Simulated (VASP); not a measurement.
# Nb (Fm-3m) in VASP: single point with LDA

Aim: the single point of Nb with LDA.

All numbers are computed with VASP 6.6.1; they aren't measurements. Logs are shortened: lines on timing, memory, paths and dates and some standing lists are left out, and cuts for length are marked.

### Step 1. The cell of the first run

It takes space group Fm-3m (No. 225, cubic). Conventional cell: a = 4.142 Å, b = 4.142 Å, c = 4.142 Å, α = 90.00°, β = 90.00°, γ = 90.00°. Within 3.9 Å of Nb (site symmetry m-3m) lie 12 Nb at 2.93 Å.

This isn't the form of Nb at room conditions, which is bcc.

### Step 2. Single point, LDA

Contents of INCAR:

```
SYSTEM = Nb
ALGO = Normal ; EDIFF = 1E-6
ENCUT = 500 ; GGA = CA
GGA_COMPAT = .FALSE. ; ISIF = 2
ISMEAR = -1 ; LASPH = .TRUE.
LCHARG = .FALSE. ; LREAL = .FALSE.
LWAVE = .FALSE. ; NBANDS = 12
NELM = 120 ; PREC = Accurate
SIGMA = 0.15
```

Contents of KPOINTS:

```
k-points
0
G
  16 16 16
  0 0 0
```

Contents of POSCAR:

```
Nb
1.0
    0.0000000000      2.0709124906      2.0709124906
    2.0709124906      0.0000000000      2.0709124906
    2.0709124906      2.0709124906      0.0000000000
Nb
1
Direct
    0.0000000000      0.0000000000      0.0000000000
```

Potentials or basis: VASP PAW LDA potentials, release 64 (Nb_sv).

The run is started by

```bash
$ cat potpaw_LDA.64/Nb_sv/POTCAR > POTCAR
$ mpirun -np 1 vasp_std > vasp.out
```

OUTCAR:

```text
SYSTEM = Nb
   EDIFF = 1E-6
   ENCUT = 500
   GGA = CA
   ISIF = 2
   ISMEAR = -1
   LASPH = .TRUE.
   LREAL = .FALSE.
   NELM = 120
   PREC = Accurate

 ion  position               nearest neighbor table
   1  0.000  0.000  0.000-

  LATTYP: Found a face centered cubic cell.
 ALAT       =     4.1418249812

  Lattice vectors:

 A1 = (   0.0000000000,   2.0709124906,   2.0709124906)
 A2 = (   2.0709124906,   0.0000000000,   2.0709124906)
 A3 = (   2.0709124906,   2.0709124906,   0.0000000000)

Analysis of symmetry for initial positions (statically):
=====================================================================
 Subroutine PRICEL returns:
 Original cell was already a primitive cell.

 Routine SETGRP: Setting up the symmetry group for a
 face centered cubic supercell.

 Subroutine GETGRP returns: Found 48 space group operations
 (whereof 48 operations were pure point group operations)
 out of a pool of 48 trial point group operations.

The static configuration has the point symmetry O_h .

Analysis of symmetry for dynamics (positions and initial velocities):
=====================================================================
 Subroutine PRICEL returns:
 Original cell was already a primitive cell.

 Routine SETGRP: Setting up the symmetry group for a
 face centered cubic supercell.

 Subroutine GETGRP returns: Found 48 space group operations
 (whereof 48 operations were pure point group operations)
 out of a pool of 48 trial point group operations.

The dynamic configuration has the point symmetry O_h .

 Subroutine INISYM returns: Found 48 space group operations
 (whereof 48 operations are pure point group operations),
 and found     1 'primitive' translations

----------------------------------------------------------------------------------------

                                     Primitive cell

  volume of cell :      17.7630

  direct lattice vectors                    reciprocal lattice vectors
     0.000000000  2.070912491  2.070912491    -0.241439463  0.241439463  0.241439463
     2.070912491  0.000000000  2.070912491     0.241439463 -0.241439463  0.241439463
     2.070912491  2.070912491  0.000000000     0.241439463  0.241439463 -0.241439463

  length of vectors
     2.928712531  2.928712531  2.928712531     0.418185417  0.418185417  0.418185417

  position of ions in fractional coordinates (direct lattice)
     0.000000000  0.000000000  0.000000000

  ion indices of the primitive-cell ions
   primitive index   ion index
                 1           1

----------------------------------------------------------------------------------------

 KPOINTS: k-points

Automatic generation of k-mesh.
 Grid dimensions read from file:
 generate k-points for:   16   16   16

 Generating k-lattice:

  Cartesian coordinates                     Fractional coordinates (reciprocal lattice)
    -0.015089966  0.015089966  0.015089966     0.062500000  0.000000000  0.000000000
     0.015089966 -0.015089966  0.015089966     0.000000000  0.062500000  0.000000000
     0.015089966  0.015089966 -0.015089966     0.000000000  0.000000000  0.062500000

  Length of vectors
     0.026136589  0.026136589  0.026136589

  Shift w.r.t. Gamma in fractional coordinates (k-lattice)
     0.000000000  0.000000000  0.000000000

 Subroutine IBZKPT returns following result:
 ===========================================

 Found    145 irreducible k-points:

 Following reciprocal coordinates:
            Coordinates               Weight
  0.000000  0.000000  0.000000      1.000000
  0.062500  0.000000  0.000000      8.000000
  0.125000  0.000000  0.000000      8.000000
  0.187500  0.000000  0.000000      8.000000
  0.250000  0.000000  0.000000      8.000000
  0.312500  0.000000  0.000000      8.000000
[... 16 lines left out ...]
 -0.125000  0.062500  0.000000     24.000000
 -0.062500  0.062500  0.000000     12.000000
 [... further k-points ...]
   k-points           NKPTS =    145   k-points in BZ     NKDIM =    145   number of bands    NBANDS=     12
   number of dos      NEDOS =    301   number of ions     NIONS =      1
   total plane-waves  NPLWV =  13824
   dimension x,y,z NGX =    24 NGY =   24 NGZ =   24
   dimension x,y,z NGXF=    48 NGYF=   48 NGZF=   48
   ions per type =               1
   NGX,Y,Z   is equivalent  to a cutoff of  13.62, 13.62, 13.62 a.u.
   NGXF,Y,Z  is equivalent  to a cutoff of  27.25, 27.25, 27.25 a.u.
 SYSTEM =  Nb
   PREC   = accura    normal or accurate (medium, high low for compatibility)
   ISTART =      0    job   : 0-new  1-cont  2-samecut
   ICHARG =      2    charge: 1-file 2-atom 10-const
   ISPIN  =      1    spin polarized calculation?
   LNONCOLLINEAR =      F non collinear calculations
   LSORBIT =      F    spin-orbit coupling
   LASPH  =      T    aspherical Exc in radial PAW
   ENCUT  =  500.0 eV  36.75 Ry    6.06 a.u.   5.34  5.34  5.34*2*pi/ulx,y,z
   NELM   =    120;   NELMIN=  2; NELMDL= -5     # of ELM steps
   EDIFF  = 0.1E-05   stopping-criterion for ELM
   LREAL  =      F    real-space projection
   EDIFFG = 0.1E-04   stopping-criterion for IOM
   NSW    =      0    number of steps for IOM
   IBRION =     -1    ionic relax: 0-MD 1-quasi-New 2-CG
   NFREE  =      0    steps in history (QN), initial steepest desc. (CG)
   ISIF   =      2    stress and relaxation
   ISYM   =      2    0-nonsym 1-usesym 2-fastsym
   POTIM  = 0.5000    time-step for ionic-motion
   TEBEG  =    0.0;   TEEND  =   0.0 temperature during run
   PSTRESS=    0.0 pullay stress
   NELECT =      13.0000    total number of electrons
   NUPDOWN=      -1.0000    fix difference up-down
   EMIN   =  10.00;   EMAX   =-10.00  energy-range for DOS
   EFERMI =   0.00;   METHOD = LEGACY
   ISMEAR =    -1;   SIGMA  =   0.15  broadening in eV -4-tet -1-fermi 0-gaus
   EFERMI_NEDOS =   21; number of points for ismear=-14 and -15
   IALGO  =     38    algorithm
   IMIX   =      4    mixing-type and parameters
     AMIX     =   0.40;   BMIX     =  1.00
     AMIX_MAG =   1.60;   BMIX_MAG =  1.00
  volume/ion in A,a.u.               =      17.76       119.87
  Fermi-wavevector in a.u.,A,eV,Ry     =   1.475313  2.787938 29.613744  2.176549
  Thomas-Fermi vector in A             =   2.589978
   LORBIT       =      0    0 simple, 1 ext, 2 COOP (PROOUT), +10 PAW based schemes
   GGA     = CA    functional components
   LHFCALC =     F    Hartree Fock is set to
   AEXX    =    0.0000 exact exchange contribution
   IVDW    =     0    specifies the selected vdW correction
   LEPSILON=     F    determine dielectric tensor
   LRPA    =     F    only Hartree local field effects (RPA)
 non-spin polarized calculation
  energy-cutoff  :      500.00
  volume of cell :       17.76
 maximum number of plane-waves:       464
 NGX is ok and might be reduce to    24

 number of electron      13.0000000 magnetization

 Free energy of the ion-electron system (eV)
  ---------------------------------------------------
  ext. energy  EPLUGINS =         0.00000000
  ---------------------------------------------------
  free energy    TOTEN  =       -10.94483219 eV

  energy without entropy =      -10.83526307  energy(sigma->0) =      -10.89004763

 E-fermi :  11.5604     XC(G=0): -12.7874

 val. band max:       11.5503183060   @ k =  -0.4375   0.2500   0.0000
 cond. band min:      11.5731816490   @ k =  -0.3125   0.4375   0.1250
 fundamental gap:      0.0228633430
 Fermi energy:        11.5603867963

 k-point     1 :       0.0000    0.0000    0.0000
  band No.  band energies     occupation
      1     -42.8590      2.00000
      2     -18.2889      2.00000
      3     -18.2889      2.00000
      4     -18.2889      2.00000
      5       5.2313      2.00000
      6      11.6053      0.85140
      7      11.6053      0.85140
      8      11.6053      0.85140
      9      14.3900      0.00000
     10      14.3900      0.00000
     11      23.4816      0.00000
     12      28.4386      0.00000

 k-point     2 :       0.0625    0.0000    0.0000
  band No.  band energies     occupation
      1     -42.8498      2.00000
      2     -18.3479      2.00000
      3     -18.2961      2.00000
      4     -18.2961      2.00000
      5       5.3874      2.00000
      6      11.4833      1.25142
      7      11.6778      0.62754
      8      11.6778      0.62754
      9      14.3226      0.00000
     10      14.3226      0.00000
     11      23.7987      0.00000
     12      27.8155      0.00000

 k-point     3 :       0.1250    0.0000    0.0000
  band No.  band energies     occupation
      1     -42.8234      2.00000
      2     -18.5139      2.00000
      3     -18.3165      2.00000
      4     -18.3165      2.00000
      5       5.8276      2.00000
      6      11.1863      1.84739
      7      11.8579      0.24190
      8      11.8579      0.24190
      9      14.1840      0.00000
     10      14.1840      0.00000
     11      24.6157      0.00000
     12      26.6784      0.00000
[... 286 lines left out ...]
 k-point    23 :      -0.1250    0.0625    0.0000
  band No.  band energies     occupation
      1     -42.8040      2.00000
      2     -18.6113      2.00000
      3     -18.3708      2.00000
      4     -18.3144      2.00000
      5       6.1508      2.00000
      6      10.9565      1.96493
      7      11.9928      0.10603
      8      11.9947      0.10477
      9      13.7942      0.00000
     10      14.4483      0.00000
     11      25.1775      0.00000
     12      26.3776      0.00000

 k-point    24 :      -0.0625    0.0625    0.0000
  band No.  band energies     occupation
      1     -42.8348      2.00000
      2     -18.4303      2.00000
      3     -18.3295      2.00000
      4     -18.2980      2.00000
      5       5.6393      2.00000
      6      11.2773      1.73684
      7      11.7792      0.37737
      8      11.8259      0.29103
      9      14.0668      0.00000
     10      14.3901      0.00000
     11      24.2967      0.00000
     12      27.2664      0.00000

 [... further k-points ...]
[... 5 lines left out ...]
  --------------------------------------------------------------------------------------
  -------------------------------------------------------------------------------------
  Total       -0.0204658     -0.0204658     -0.0204658      0.0000000      0.0000000      0.0000000
  in kB       -1.8459702     -1.8459702     -1.8459702      0.0000000      0.0000000      0.0000000
  external PRESSURE =      -1.8459702 kB  Pullay stress =       0.0000000 kB

 VOLUME and BASIS-vectors are now :
 -----------------------------------------------------------------------------
  energy-cutoff  :      500.00
  volume of cell :       17.76
      direct lattice vectors                 reciprocal lattice vectors
     0.000000000  2.070912491  2.070912491    -0.241439463  0.241439463  0.241439463
     2.070912491  0.000000000  2.070912491     0.241439463 -0.241439463  0.241439463
     2.070912491  2.070912491  0.000000000     0.241439463  0.241439463 -0.241439463

 POSITION                                       TOTAL-FORCE (eV/Angst)
 -----------------------------------------------------------------------------------
      0.00000      0.00000      0.00000         0.000000     -0.000000      0.000000
 -----------------------------------------------------------------------------------
    total drift:                                0.000000      0.000000      0.000000

  FREE ENERGIE OF THE ION-ELECTRON SYSTEM (eV)
  ---------------------------------------------------
  free  energy   TOTEN  =       -10.9448321855 eV

  energy  without entropy=      -10.8352630741  energy(sigma->0) =      -10.89004763
```

It took 18 s on 1 thread of Intel Xeon 8481C, shared host; peak memory 0.15 GiB.

Results:

* Free energy: -10.9448 eV
* Pressure: -0.2 GPa
* Band gap on the k mesh: zero (an odd number of electrons rules out a gap without spin polarisation)

The gap in the log of VASP goes by the Fermi energy; the results here count the filled bands.